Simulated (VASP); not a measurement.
# Nd4S (Pm-3m) in VASP: notebook

Nd4S is run at these levels: PBE; tasks: single point, relaxation of cell and atoms.

Everything below comes from runs of VASP 6.6.1. Logs are shortened: lines on timing, memory, paths and dates and some standing lists are left out, and cuts for length are marked.

## 1. The cell of the first run

The structure is cubic, space group Pm-3m (No. 221). Conventional cell: a = 5.740 Å, b = 5.740 Å, c = 5.740 Å, α = 90.00°, β = 90.00°, γ = 90.00°. Nd (site symmetry m-3m) has 6 Nd at 2.87 Å within 3.8 Å. Within 3.8 Å of Nd (site symmetry 4/mmm) lie 2 Nd at 2.87 Å. Within 5.3 Å of S (site symmetry m-3m) lie 20 Nd at 4.06 to 4.97 Å.

The cell was built from a structure type or drawn by symmetry, and may not be a known phase.

## 2. Single point, PBE

File INCAR:

```
PREC = Accurate
ENCUT = 500
EDIFF = 1E-6
ISMEAR = 0
SIGMA = 0.1
LREAL = False
LASPH = True
NELM = 200
ALGO = Normal
ISIF = 2
LWAVE = False
LCHARG = False
GGA = PE
NBANDS = 33
GGA_COMPAT = False
LMAXMIX = 6
```

File KPOINTS:

```
Automatic mesh
0
Gamma
  8 8 8
```

File POSCAR:

```
Nd4S
1.0
    5.7402341737      0.0000000000      0.0000000000
    0.0000000000      5.7402341737      0.0000000000
    0.0000000000      0.0000000000      5.7402341737
Nd S
4 1
Direct
    0.5000000000      0.5000000000      0.5000000000
    0.0000000000      0.5000000000      0.5000000000
    0.5000000000      0.0000000000      0.5000000000
    0.5000000000      0.5000000000      0.0000000000
    0.0000000000      0.0000000000      0.0000000000
```

Potentials or basis: VASP PAW PBE potentials, release 64 (Nd_3, S), 4f in core.

Run with:

```sh
cat potpaw_PBE.64/Nd_3/POTCAR potpaw_PBE.64/S/POTCAR > POTCAR
mpirun -np 1 vasp_std > vasp.out
```

OUTCAR:

```text
PREC = Accurate
   ENCUT = 500
   EDIFF = 1E-6
   ISMEAR = 0
   LREAL = False
   LASPH = True
   NELM = 200
   ISIF = 2
   GGA = PE

 ion  position               nearest neighbor table
   1  0.500  0.500  0.500-   2 2.87   3 2.87   4 2.87   4 2.87   3 2.87   2 2.87
   2  0.000  0.500  0.500-   1 2.87   1 2.87
   3  0.500  0.000  0.500-   1 2.87   1 2.87
   4  0.500  0.500  0.000-   1 2.87   1 2.87
   5  0.000  0.000  0.000-

  LATTYP: Found a simple cubic cell.
 ALAT       =     5.7402341737

  Lattice vectors:

 A1 = (   5.7402341737,   0.0000000000,   0.0000000000)
 A2 = (   0.0000000000,   5.7402341737,   0.0000000000)
 A3 = (   0.0000000000,   0.0000000000,   5.7402341737)

Analysis of symmetry for initial positions (statically):
=====================================================================
 Subroutine PRICEL returns:
 Original cell was already a primitive cell.

 Routine SETGRP: Setting up the symmetry group for a
 simple cubic supercell.

 Subroutine GETGRP returns: Found 48 space group operations
 (whereof 48 operations were pure point group operations)
 out of a pool of 48 trial point group operations.

The static configuration has the point symmetry O_h .

Analysis of symmetry for dynamics (positions and initial velocities):
=====================================================================
 Subroutine PRICEL returns:
 Original cell was already a primitive cell.

 Routine SETGRP: Setting up the symmetry group for a
 simple cubic supercell.

 Subroutine GETGRP returns: Found 48 space group operations
 (whereof 48 operations were pure point group operations)
 out of a pool of 48 trial point group operations.

The dynamic configuration has the point symmetry O_h .

 Subroutine INISYM returns: Found 48 space group operations
 (whereof 48 operations are pure point group operations),
 and found     1 'primitive' translations

----------------------------------------------------------------------------------------

                                     Primitive cell

  volume of cell :     189.1424

  direct lattice vectors                    reciprocal lattice vectors
     5.740234174  0.000000000  0.000000000     0.174208921  0.000000000  0.000000000
     0.000000000  5.740234174  0.000000000     0.000000000  0.174208921  0.000000000
     0.000000000  0.000000000  5.740234174     0.000000000  0.000000000  0.174208921

  length of vectors
     5.740234174  5.740234174  5.740234174     0.174208921  0.174208921  0.174208921

  position of ions in fractional coordinates (direct lattice)
     0.500000000  0.500000000  0.500000000
     0.000000000  0.500000000  0.500000000
     0.500000000  0.000000000  0.500000000
     0.500000000  0.500000000  0.000000000
     0.000000000  0.000000000  0.000000000

  ion indices of the primitive-cell ions
   primitive index   ion index
                 1           1
                 2           2
                 3           3
                 4           4
                 5           5

----------------------------------------------------------------------------------------

 KPOINTS: Automatic mesh

Automatic generation of k-mesh.
 Grid dimensions read from file:
 generate k-points for:    8    8    8

 Generating k-lattice:

  Cartesian coordinates                     Fractional coordinates (reciprocal lattice)
     0.021776115  0.000000000  0.000000000     0.125000000  0.000000000  0.000000000
     0.000000000  0.021776115  0.000000000     0.000000000  0.125000000  0.000000000
     0.000000000  0.000000000  0.021776115     0.000000000  0.000000000  0.125000000

  Length of vectors
     0.021776115  0.021776115  0.021776115

  Shift w.r.t. Gamma in fractional coordinates (k-lattice)
     0.000000000  0.000000000  0.000000000

 Subroutine IBZKPT returns following result:
 ===========================================

 Found     35 irreducible k-points:

 Following reciprocal coordinates:
            Coordinates               Weight
  0.000000  0.000000  0.000000      1.000000
  0.125000  0.000000  0.000000      6.000000
  0.250000  0.000000  0.000000      6.000000
  0.375000  0.000000  0.000000      6.000000
  0.500000  0.000000  0.000000      3.000000
  0.125000  0.125000  0.000000     12.000000
[... 16 lines left out ...]
  0.375000  0.375000  0.125000     24.000000
  0.500000  0.375000  0.125000     24.000000
 [... further k-points ...]
   k-points           NKPTS =     35   k-points in BZ     NKDIM =     35   number of bands    NBANDS=     33
   number of dos      NEDOS =    301   number of ions     NIONS =      5
   total plane-waves  NPLWV =  74088
   dimension x,y,z NGX =    42 NGY =   42 NGZ =   42
   dimension x,y,z NGXF=    84 NGYF=   84 NGZF=   84
   ions per type =               4   1
   NGX,Y,Z   is equivalent  to a cutoff of  12.16, 12.16, 12.16 a.u.
   NGXF,Y,Z  is equivalent  to a cutoff of  24.33, 24.33, 24.33 a.u.
 SYSTEM =  unknown system
   PREC   = accura    normal or accurate (medium, high low for compatibility)
   ISTART =      0    job   : 0-new  1-cont  2-samecut
   ICHARG =      2    charge: 1-file 2-atom 10-const
   ISPIN  =      1    spin polarized calculation?
   LNONCOLLINEAR =      F non collinear calculations
   LSORBIT =      F    spin-orbit coupling
   LASPH  =      T    aspherical Exc in radial PAW
   ENCUT  =  500.0 eV  36.75 Ry    6.06 a.u.  10.47 10.47 10.47*2*pi/ulx,y,z
   NELM   =    200;   NELMIN=  2; NELMDL= -5     # of ELM steps
   EDIFF  = 0.1E-05   stopping-criterion for ELM
   LREAL  =      F    real-space projection
   EDIFFG = 0.1E-04   stopping-criterion for IOM
   NSW    =      0    number of steps for IOM
   IBRION =     -1    ionic relax: 0-MD 1-quasi-New 2-CG
   NFREE  =      0    steps in history (QN), initial steepest desc. (CG)
   ISIF   =      2    stress and relaxation
   ISYM   =      2    0-nonsym 1-usesym 2-fastsym
   POTIM  = 0.5000    time-step for ionic-motion
   TEBEG  =    0.0;   TEEND  =   0.0 temperature during run
   PSTRESS=    0.0 pullay stress
   NELECT =      50.0000    total number of electrons
   NUPDOWN=      -1.0000    fix difference up-down
   EMIN   =  10.00;   EMAX   =-10.00  energy-range for DOS
   EFERMI =   0.00;   METHOD = LEGACY
   ISMEAR =     0;   SIGMA  =   0.10  broadening in eV -4-tet -1-fermi 0-gaus
   EFERMI_NEDOS =   21; number of points for ismear=-14 and -15
   IALGO  =     38    algorithm
   IMIX   =      4    mixing-type and parameters
     AMIX     =   0.40;   BMIX     =  1.00
     AMIX_MAG =   1.60;   BMIX_MAG =  1.00
  volume/ion in A,a.u.               =      37.83       255.28
  Fermi-wavevector in a.u.,A,eV,Ry     =   1.050675  1.985489 15.019726  1.103919
  Thomas-Fermi vector in A             =   2.185688
   LORBIT       =      0    0 simple, 1 ext, 2 COOP (PROOUT), +10 PAW based schemes
   GGA     = PE    functional components
   LHFCALC =     F    Hartree Fock is set to
   AEXX    =    0.0000 exact exchange contribution
   IVDW    =     0    specifies the selected vdW correction
   LEPSILON=     F    determine dielectric tensor
   LRPA    =     F    only Hartree local field effects (RPA)
 non-spin polarized calculation
 Gauss-broadening in eV      SIGMA  =   0.10
  energy-cutoff  :      500.00
  volume of cell :      189.14
 maximum number of plane-waves:      4829
 NGX is ok and might be reduce to    42
   NGX = 21   NGY = 21   NGZ = 21

 number of electron      49.9999999 magnetization

 Free energy of the ion-electron system (eV)
  ---------------------------------------------------
  ext. energy  EPLUGINS =         0.00000000
  ---------------------------------------------------
  free energy    TOTEN  =       -19.43630636 eV

  energy without entropy =      -19.40877907  energy(sigma->0) =      -19.42254272

 E-fermi :   2.5783     XC(G=0):  -8.7321

 val. band max:        2.5696347357   @ k =   0.2500   0.2500   0.1250
 cond. band min:       2.5798863047   @ k =   0.5000   0.2500   0.1250
 fundamental gap:      0.0102515689
 Fermi energy:         2.5782742649

 k-point     1 :       0.0000    0.0000    0.0000
  band No.  band energies     occupation
      1     -36.2110      2.00000
      2     -36.0667      2.00000
      3     -36.0667      2.00000
      4     -34.2420      2.00000
      5     -18.4158      2.00000
      6     -18.4158      2.00000
[... 25 lines left out ...]
     32       4.5087      0.00000
     33       6.4004      0.00000

 k-point     2 :       0.1250    0.0000    0.0000
  band No.  band energies     occupation
      1     -36.2052      2.00000
      2     -36.0683      2.00000
      3     -36.0667      2.00000
      4     -34.2493      2.00000
      5     -18.4117      2.00000
      6     -18.4117      2.00000
[... 25 lines left out ...]
     32       4.5798      0.00000
     33       5.5737      0.00000

 k-point     3 :       0.2500    0.0000    0.0000
  band No.  band energies     occupation
      1     -36.1902      2.00000
      2     -36.0730      2.00000
      3     -36.0667      2.00000
      4     -34.2669      2.00000
      5     -18.4018      2.00000
      6     -18.4018      2.00000
[... 25 lines left out ...]
     32       4.6451      0.00000
     33       4.7741      0.00000

 k-point     4 :       0.3750    0.0000    0.0000
  band No.  band energies     occupation
      1     -36.1734      2.00000
      2     -36.0792      2.00000
      3     -36.0666      2.00000
      4     -34.2847      2.00000
      5     -18.3917      2.00000
      6     -18.3917      2.00000
[... 673 lines left out ...]
     32       4.3071      0.00000
     33       4.5216      0.00000

 k-point    23 :       0.3750    0.3750    0.1250
  band No.  band energies     occupation
      1     -36.1302      2.00000
      2     -36.0802      2.00000
      3     -36.0769      2.00000
      4     -34.3371      2.00000
      5     -18.2663      2.00000
      6     -17.6271      2.00000
[... 25 lines left out ...]
     32       4.3721      0.00000
     33       4.3873      0.00000

 k-point    24 :       0.5000    0.3750    0.1250
  band No.  band energies     occupation
      1     -36.1218      2.00000
      2     -36.0826      2.00000
      3     -36.0782      2.00000
      4     -34.3449      2.00000
      5     -18.2618      2.00000
      6     -17.6085      2.00000
[... 25 lines left out ...]
     32       4.3221      0.00000
     33       4.5503      0.00000

 [... further k-points ...]

------------------------ aborting loop because EDIFF is reached ----------------------------------------

  FORCE on cell =-STRESS in cart. coord.  units (eV):
  Direction    XX          YY          ZZ          XY          YZ          ZX
  --------------------------------------------------------------------------------------
  -------------------------------------------------------------------------------------
  Total        0.1048198      0.1048198      0.1048198      0.0000000     -0.0000000      0.0000000
  in kB        0.8879023      0.8879023      0.8879023      0.0000000     -0.0000000      0.0000000
  external PRESSURE =       0.8879023 kB  Pullay stress =       0.0000000 kB

 VOLUME and BASIS-vectors are now :
 -----------------------------------------------------------------------------
  energy-cutoff  :      500.00
  volume of cell :      189.14
      direct lattice vectors                 reciprocal lattice vectors
     5.740234174  0.000000000  0.000000000     0.174208921  0.000000000  0.000000000
     0.000000000  5.740234174  0.000000000     0.000000000  0.174208921  0.000000000
     0.000000000  0.000000000  5.740234174     0.000000000  0.000000000  0.174208921

 POSITION                                       TOTAL-FORCE (eV/Angst)
 -----------------------------------------------------------------------------------
      2.87012      2.87012      2.87012         0.000000      0.000000      0.000000
      0.00000      2.87012      2.87012         0.000000      0.000000      0.000000
      2.87012      0.00000      2.87012         0.000000      0.000000      0.000000
      2.87012      2.87012      0.00000         0.000000      0.000000      0.000000
      0.00000      0.00000      0.00000         0.000000      0.000000      0.000000
 -----------------------------------------------------------------------------------
    total drift:                                0.000000     -0.000000      0.000000

  FREE ENERGIE OF THE ION-ELECTRON SYSTEM (eV)
  ---------------------------------------------------
  free  energy   TOTEN  =       -19.4363063624 eV

  energy  without entropy=      -19.4087790749  energy(sigma->0) =      -19.42254272
```

It took 3.5 min on 1 thread of Intel Xeon 6975P-C (Granite Rapids), shared host; peak memory 0.34 GiB.

Results:

```yaml
Free_energy: -19.4363 eV
Pressure: 0.1 GPa
Band_gap_on_the_k_mesh: zero (bands 25 and 26 overlap by 1.84 eV)
```

Levels at points of the mesh, in eV from the Fermi level:
```tsv
k point	band 21	band 22	band 23	band 24	band 25	band 26	band 27	band 28	band 29	band 30
(0.00, 0.00, 0.00)	-2.30	-1.93	-1.93	-1.93	-1.18	-1.18	-0.31	-0.31	0.10	1.93
(0.50, 0.00, 0.00)	-2.19	-1.02	-1.00	-0.81	-0.81	-0.33	0.49	0.63	0.78	0.78
(0.50, 0.50, 0.00)	-1.14	-1.13	-1.13	0.06	0.20	0.20	0.32	0.70	1.31	1.31
(0.50, 0.50, 0.50)	-0.75	-0.75	-0.75	0.09	0.66	0.66	0.66	1.11	1.11	1.11
```

Caveat: spin-orbit coupling is left out, which moves the levels of the heavy elements; the 4f electrons are frozen in the core, so they carry no moment and show no levels; the run has no spin polarisation.

## 3. Relaxation of cell and atoms, PBE

This run uses another cell than the first one, of 38.63 Å³/atom.

File INCAR:

```
SYSTEM = Nd4S
PREC = Accurate
ENCUT = 500
EDIFF = 1E-7
ISMEAR = 0
SIGMA = 0.1
LREAL = .False.
LASPH = .True.
NELM = 200
ALGO = Normal
ISIF = 3
LWAVE = .False.
LCHARG = .False.
GGA = PE
IBRION = 2
NSW = 100
EDIFFG = -0.01
GGA_COMPAT = .False.
NELMIN = 4
LMAXMIX = 6
```

File KPOINTS:

```
regular mesh
0
Gamma
  8 8 8
  0 0 0
```

Edit POSCAR of step 2 so:

```diff
@@ -2,5 +2,5 @@
 1.0
-    5.7402341737      0.0000000000      0.0000000000
-    0.0000000000      5.7402341737      0.0000000000
-    0.0000000000      0.0000000000      5.7402341737
+    5.7803538536      0.0000000000      0.0000000000
+    0.0000000000      5.7803538536      0.0000000000
+    0.0000000000      0.0000000000      5.7803538536
 Nd S
```

Potentials or basis: VASP PAW PBE potentials, release 64 (Nd_3, S), 4f in core.

Run with:

```sh
cat potpaw_PBE.64/Nd_3/POTCAR potpaw_PBE.64/S/POTCAR > POTCAR
mpirun -np 1 vasp_std > vasp.out
```

Run time: 8.1 min. Hardware: 1 thread of Intel Xeon 6975P-C (Granite Rapids), shared host; peak memory 0.36 GiB.

Results (log left out):

| Property | Result |
| --- | --- |
| Free energy | -19.4368 eV |
| Relaxed volume | 37.96 Å³/atom |
| Relaxed cell | a = 5.747 Å, b = 5.747 Å, c = 5.747 Å, α = 90.00°, β = 90.00°, γ = 90.00° |
| Space group after relaxing (to 0.1 Å) | Pm-3m (No. 221) |
| Energy gained by relaxing | 0.9 meV/atom |
| Ionic steps | 3 |
| Pressure after relaxing | 0.0 GPa |
| Band gap on the k mesh | zero (bands 25 and 26 overlap by 1.84 eV) |

Step by step:
```csv
step,energy change (eV),largest force (eV/Å),pressure (GPa),volume (Å³)
1,0.0000,0.0000,-0.42,193.14
2,-0.0043,0.0000,-0.07,190.33
3,-0.0044,0.0000,0.00,189.81
```

Final structure:
```cif
data_structure
_symmetry_space_group_name_H-M 'P 1'
_symmetry_Int_Tables_number 1
_cell_length_a 5.7470
_cell_length_b 5.7470
_cell_length_c 5.7470
_cell_angle_alpha 90.000
_cell_angle_beta 90.000
_cell_angle_gamma 90.000
_cell_volume 189.81
loop_
_atom_site_label
_atom_site_type_symbol
_atom_site_fract_x
_atom_site_fract_y
_atom_site_fract_z
_atom_site_occupancy
Nd1 Nd 0.50000 0.50000 0.50000 1
Nd2 Nd 0.00000 0.50000 0.50000 1
Nd3 Nd 0.50000 0.00000 0.50000 1
Nd4 Nd 0.50000 0.50000 0.00000 1
S1 S 0.00000 0.00000 0.00000 1
```

Levels at points of the mesh, in eV from the Fermi level:
```csv
k point,band 21,band 22,band 23,band 24,band 25,band 26,band 27,band 28,band 29,band 30
"(0.00, 0.00, 0.00)",-2.29,-1.92,-1.92,-1.92,-1.18,-1.18,-0.30,-0.30,0.10,1.93
"(0.50, 0.00, 0.00)",-2.18,-1.02,-0.99,-0.80,-0.80,-0.33,0.50,0.63,0.78,0.78
"(0.50, 0.50, 0.00)",-1.14,-1.12,-1.12,0.06,0.21,0.21,0.32,0.70,1.30,1.30
"(0.50, 0.50, 0.50)",-0.74,-0.74,-0.74,0.10,0.66,0.66,0.66,1.11,1.11,1.11
```

Caveat: spin-orbit coupling is left out, which moves the levels of the heavy elements; the 4f electrons are frozen in the core, so they carry no moment and show no levels; the run has no spin polarisation.
